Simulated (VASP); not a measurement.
# Lu (Im-3m) in VASP: further runs, part 2 of 2

VASP 6.6.1. Earlier steps stand in the parts before.

## Step 3: Relaxation of cell and atoms, r2SCAN

This run uses another cell than the first one, of 29.43 Å³/atom.

Input file POSCAR:

```
Lu
1.0
    3.8900000000      0.0000000000      0.0000000000
    0.0000000000      3.8900000000      0.0000000000
    0.0000000000      0.0000000000      3.8900000000
Lu
2
Direct
    0.0000000000      0.0000000000      0.0000000000
    0.5000000000      0.5000000000      0.5000000000
```

Input file INCAR.step1:

```
ALGO = Normal
EDIFF = 1E-4
ENCUT = 600
GGA = PE
ISMEAR = -1
LASPH = True
LCHARG = False
LREAL = False
LWAVE = True
NELM = 100
PREC = Accurate
SIGMA = 0.1
```

Input file INCAR.step2:

```
ALGO = Normal
EDIFF = 1E-6
EDIFFG = -0.01
ENCUT = 600
IBRION = 2
ISIF = 3
ISMEAR = -1
ISTART = 1
LASPH = True
LCHARG = False
LMIXTAU = True
LREAL = False
LWAVE = False
METAGGA = R2SCAN
NELM = 100
NSW = 80
PREC = Accurate
SIGMA = 0.1
```

Input file KPOINTS:

```
k-points
0
Gamma
  6 6 6
```

Potentials or basis: VASP PAW PBE potentials, release 64 (Lu).

The run is started by

```console
> cat potpaw_PBE.64/Lu/POTCAR > POTCAR
> cp INCAR.step1 INCAR
> mpirun -np 1 vasp_std > vasp.out
> cp INCAR.step2 INCAR
> mpirun -np 1 vasp_std > vasp.out
```

OUTCAR:

```text
EDIFF = 1E-6
   EDIFFG = -0.01
   ENCUT = 600
   IBRION = 2
   ISIF = 3
   ISMEAR = -1
   ISTART = 1
   LASPH = True
   LREAL = False
   METAGGA = R2SCAN
   NELM = 100
   NSW = 80
   PREC = Accurate

 ion  position               nearest neighbor table
   1  0.000  0.000  0.000-   2 3.37   2 3.37   2 3.37   2 3.37   2 3.37   2 3.37   2 3.37   2 3.37

   2  0.500  0.500  0.500-   1 3.37   1 3.37   1 3.37   1 3.37   1 3.37   1 3.37   1 3.37   1 3.37

  LATTYP: Found a simple cubic cell.
 ALAT       =     3.8900000000

  Lattice vectors:

 A1 = (   3.8900000000,   0.0000000000,   0.0000000000)
 A2 = (   0.0000000000,   3.8900000000,   0.0000000000)
 A3 = (   0.0000000000,   0.0000000000,   3.8900000000)

Analysis of symmetry for initial positions (statically):
=====================================================================
 Subroutine PRICEL returns following result:

  LATTYP: Found a body centered cubic cell.
 ALAT       =     3.8900000000

  Lattice vectors:

 A1 = (   1.9450000000,   1.9450000000,  -1.9450000000)
 A2 = (  -1.9450000000,   1.9450000000,   1.9450000000)
 A3 = (   1.9450000000,  -1.9450000000,   1.9450000000)

   2 primitive cells build up your supercell.

 Routine SETGRP: Setting up the symmetry group for a
 simple cubic supercell.

 Subroutine GETGRP returns: Found 48 space group operations
 (whereof 48 operations were pure point group operations)
 out of a pool of 48 trial point group operations.

The static configuration has the point symmetry O_h .

Analysis of symmetry for dynamics (positions and initial velocities):
=====================================================================
 Subroutine PRICEL returns following result:

  LATTYP: Found a body centered cubic cell.
 ALAT       =     3.8900000000

  Lattice vectors:

 A1 = (   1.9450000000,   1.9450000000,  -1.9450000000)
 A2 = (  -1.9450000000,   1.9450000000,   1.9450000000)
 A3 = (   1.9450000000,  -1.9450000000,   1.9450000000)

   2 primitive cells build up your supercell.

 Routine SETGRP: Setting up the symmetry group for a
 simple cubic supercell.

 Subroutine GETGRP returns: Found 48 space group operations
 (whereof 48 operations were pure point group operations)
 out of a pool of 48 trial point group operations.

The dynamic configuration has the point symmetry O_h .

 Subroutine INISYM returns: Found 48 space group operations
 (whereof 48 operations are pure point group operations),
 and found     2 'primitive' translations

----------------------------------------------------------------------------------------

                                     Primitive cell

  volume of cell :      29.4319

  direct lattice vectors                    reciprocal lattice vectors
     1.945000000  1.945000000 -1.945000000     0.257069409  0.257069409  0.000000000
    -1.945000000  1.945000000  1.945000000    -0.000000000  0.257069409  0.257069409
     1.945000000 -1.945000000  1.945000000     0.257069409  0.000000000  0.257069409

  length of vectors
     3.368838821  3.368838821  3.368838821     0.363551044  0.363551044  0.363551044

  position of ions in fractional coordinates (direct lattice)
     0.000000000  0.000000000  0.000000000

  ion indices of the primitive-cell ions
   primitive index   ion index
                 1           1

----------------------------------------------------------------------------------------

 KPOINTS: k-points

Automatic generation of k-mesh.
 Grid dimensions read from file:
 generate k-points for:    6    6    6

 Generating k-lattice:

  Cartesian coordinates                     Fractional coordinates (reciprocal lattice)
     0.042844901  0.000000000  0.000000000     0.166666667  0.000000000  0.000000000
     0.000000000  0.042844901  0.000000000     0.000000000  0.166666667  0.000000000
     0.000000000  0.000000000  0.042844901     0.000000000  0.000000000  0.166666667

  Length of vectors
     0.042844901  0.042844901  0.042844901

  Shift w.r.t. Gamma in fractional coordinates (k-lattice)
     0.000000000  0.000000000  0.000000000

 Subroutine IBZKPT returns following result:
 ===========================================

 Found     20 irreducible k-points:

 Following reciprocal coordinates:
            Coordinates               Weight
  0.000000  0.000000  0.000000      1.000000
  0.166667  0.000000  0.000000      6.000000
  0.333333  0.000000  0.000000      6.000000
  0.500000  0.000000  0.000000      3.000000
  0.166667  0.166667  0.000000     12.000000
  0.333333  0.166667  0.000000     24.000000
[... 12 lines left out ...]
  0.500000  0.500000  0.333333      6.000000
  0.500000  0.500000  0.500000      1.000000
   k-points           NKPTS =     20   k-points in BZ     NKDIM =     20   number of bands    NBANDS=     30
   number of dos      NEDOS =    301   number of ions     NIONS =      2
   total plane-waves  NPLWV =  32768
   dimension x,y,z NGX =    32 NGY =   32 NGZ =   32
   dimension x,y,z NGXF=    64 NGYF=   64 NGZF=   64
   ions per type =               2
   NGX,Y,Z   is equivalent  to a cutoff of  13.68, 13.68, 13.68 a.u.
   NGXF,Y,Z  is equivalent  to a cutoff of  27.35, 27.35, 27.35 a.u.
 SYSTEM =  unknown system
   PREC   = accura    normal or accurate (medium, high low for compatibility)
   ISTART =      1    job   : 0-new  1-cont  2-samecut
   ICHARG =      0    charge: 1-file 2-atom 10-const
   ISPIN  =      1    spin polarized calculation?
   LNONCOLLINEAR =      F non collinear calculations
   LSORBIT =      F    spin-orbit coupling
   LASPH  =      T    aspherical Exc in radial PAW
   ENCUT  =  600.0 eV  44.10 Ry    6.64 a.u.   7.77  7.77  7.77*2*pi/ulx,y,z
   NELM   =    100;   NELMIN=  2; NELMDL=  0     # of ELM steps
   EDIFF  = 0.1E-05   stopping-criterion for ELM
   LREAL  =      F    real-space projection
   EDIFFG = -.1E-01   stopping-criterion for IOM
   NSW    =     80    number of steps for IOM
   IBRION =      2    ionic relax: 0-MD 1-quasi-New 2-CG
   NFREE  =      1    steps in history (QN), initial steepest desc. (CG)
   ISIF   =      3    stress and relaxation
   ISYM   =      2    0-nonsym 1-usesym 2-fastsym
   POTIM  = 0.5000    time-step for ionic-motion
   TEBEG  =    0.0;   TEEND  =   0.0 temperature during run
   PSTRESS=    0.0 pullay stress
   NELECT =      50.0000    total number of electrons
   NUPDOWN=      -1.0000    fix difference up-down
   EMIN   =  10.00;   EMAX   =-10.00  energy-range for DOS
   EFERMI =   0.00;   METHOD = LEGACY
   ISMEAR =    -1;   SIGMA  =   0.10  broadening in eV -4-tet -1-fermi 0-gaus
   EFERMI_NEDOS =   21; number of points for ismear=-14 and -15
   IALGO  =     38    algorithm
   IMIX   =      4    mixing-type and parameters
     AMIX     =   0.40;   BMIX     =  1.00
     AMIX_MAG =   1.60;   BMIX_MAG =  1.00
  volume/ion in A,a.u.               =      29.43       198.62
  Fermi-wavevector in a.u.,A,eV,Ry     =   1.550417  2.929864 32.705594  2.403793
  Thomas-Fermi vector in A             =   2.655083
   LORBIT       =      0    0 simple, 1 ext, 2 COOP (PROOUT), +10 PAW based schemes
   METAGGA = R2SCAN    functional components
   LHFCALC =     F    Hartree Fock is set to
   AEXX    =    0.0000 exact exchange contribution
   IVDW    =     0    specifies the selected vdW correction
   LEPSILON=     F    determine dielectric tensor
   LRPA    =     F    only Hartree local field effects (RPA)
 conjugate gradient relaxation of ions
 non-spin polarized calculation
  energy-cutoff  :      600.00
  volume of cell :       58.86
 maximum number of plane-waves:      1984
 NGX is ok and might be reduce to    32

--------------------------------------- Ionic step        1  -------------------------------------------

 number of electron      50.0000027 magnetization

 Free energy of the ion-electron system (eV)
  ---------------------------------------------------
  ext. energy  EPLUGINS =         0.00000000
  ---------------------------------------------------
  free energy    TOTEN  =       -75.97285779 eV

  energy without entropy =      -75.85448297  energy(sigma->0) =      -75.91367038

------------------------ aborting loop because EDIFF is reached ----------------------------------------

  FORCE on cell =-STRESS in cart. coord.  units (eV):
  Direction    XX          YY          ZZ          XY          YZ          ZX
  --------------------------------------------------------------------------------------
  -------------------------------------------------------------------------------------
  Total        0.2732690      0.2732690      0.2732690      0.0000000      0.0000000     -0.0000000
  in kB        7.4379313      7.4379313      7.4379313      0.0000000      0.0000000     -0.0000000
  external PRESSURE =       7.4379313 kB  Pullay stress =       0.0000000 kB
[... 93 lines left out ...]
  energy  without entropy=      -75.8576063188  energy(sigma->0) =      -75.91677530

--------------------------------------- Ionic step        4  -------------------------------------------

 number of electron      50.0000001 magnetization

 Free energy of the ion-electron system (eV)
  ---------------------------------------------------
  ext. energy  EPLUGINS =         0.00000000
  ---------------------------------------------------
  free energy    TOTEN  =       -75.97588455 eV

  energy without entropy =      -75.85754604  energy(sigma->0) =      -75.91671529

 E-fermi :   2.2167     XC(G=0): -11.4583

 val. band max:        2.1887067678   @ k =   0.5000   0.5000   0.3333
 cond. band min:       2.2287780753   @ k =   0.5000   0.3333   0.1667
 fundamental gap:      0.0400713075
 Fermi energy:         2.2166823901

 k-point     1 :       0.0000    0.0000    0.0000
  band No.  band energies     occupation
      1     -55.9690      2.00000
      2     -55.9162      2.00000
      3     -26.0580      2.00000
      4     -26.0580      2.00000
      5     -26.0580      2.00000
      6     -25.7379      2.00000
[... 678 lines left out ...]
  FREE ENERGIE OF THE ION-ELECTRON SYSTEM (eV)
  ---------------------------------------------------
  free  energy   TOTEN  =       -75.9758845483 eV

  energy  without entropy=      -75.8575460377  energy(sigma->0) =      -75.91671529

 reached required accuracy - stopping structural energy minimisation
```

OUTCAR.step1:

```text
EDIFF = 1E-4
   ENCUT = 600
   GGA = PE
   ISMEAR = -1
   LASPH = True
[... 893 lines left out ...]
      0.00000      0.00000      0.00000         0.000000      0.000000      0.000000
      1.94500      1.94500      1.94500        -0.000000     -0.000000     -0.000000
 -----------------------------------------------------------------------------------
    total drift:                                0.000000      0.000000     -0.000000

  FREE ENERGIE OF THE ION-ELECTRON SYSTEM (eV)
  ---------------------------------------------------
  free  energy   TOTEN  =        -8.8434318030 eV

  energy  without entropy=       -8.7087028421  energy(sigma->0) =       -8.77606732
```

Run time: 4.9 min. Hardware: 1 thread of Intel Xeon Platinum 8488C (Sapphire Rapids), shared host; peak memory 0.2 GiB.

Results:

| Item | Value |
| --- | --- |
| Free energy | -75.9759 eV |
| Relaxed volume | 29.92 Å³/atom |
| Relaxed cell | a = 3.911 Å, b = 3.911 Å, c = 3.911 Å, α = 90.00°, β = 90.00°, γ = 90.00° |
| Space group after relaxing (to 0.1 Å) | Im-3m (No. 229) |
| Energy gained by relaxing | 1.5 meV/atom |
| Ionic steps | 4 |
| Pressure after relaxing | 0.0 GPa |
| Band gap on the k mesh | zero (bands 25 and 26 overlap by 1.02 eV) |

The path:
```csv
step,energy change (eV),largest force (eV/Å),pressure (GPa),volume (Å³)
1,0.0000,0.0000,0.74,58.86
2,-0.0031,0.0000,-0.14,60.04
3,-0.0031,0.0000,-0.07,59.93
4,-0.0030,0.0000,-0.01,59.83
```

Final structure:
```
CELL_PARAMETERS angstrom
3.91126 0.00000 0.00000
0.00000 3.91126 0.00000
0.00000 0.00000 3.91126
ATOMIC_POSITIONS crystal
Lu 0.00000 0.00000 0.00000
Lu 0.50000 0.50000 0.50000
```

Levels at points of the mesh, in eV from the Fermi level:
| k point | band 22 | band 23 | band 24 | band 25 | band 26 | band 27 | band 28 | band 29 |
| --- | --- | --- | --- | --- | --- | --- | --- | --- |
| (0.00, 0.00, 0.00) | -5.33 | -5.31 | -1.55 | -1.55 | 2.43 | 2.43 | 2.43 | 4.56 |
| (0.50, 0.00, 0.00) | -5.35 | -3.22 | -3.22 | 0.69 | 0.69 | 2.35 | 2.35 | 2.35 |
| (0.50, 0.50, 0.00) | -5.32 | -2.51 | -2.51 | 0.26 | 0.26 | 0.60 | 0.60 | 4.39 |
| (0.50, 0.50, 0.50) | -5.36 | -0.24 | -0.24 | -0.24 | -0.24 | -0.24 | -0.24 | 4.68 |

Caveat: the PAW data sets were made with another functional, which shifts forces and pressure a little; spin-orbit coupling is left out, which moves the levels of the heavy elements.

The gap in the log of VASP goes by the Fermi energy; the results here count the filled bands.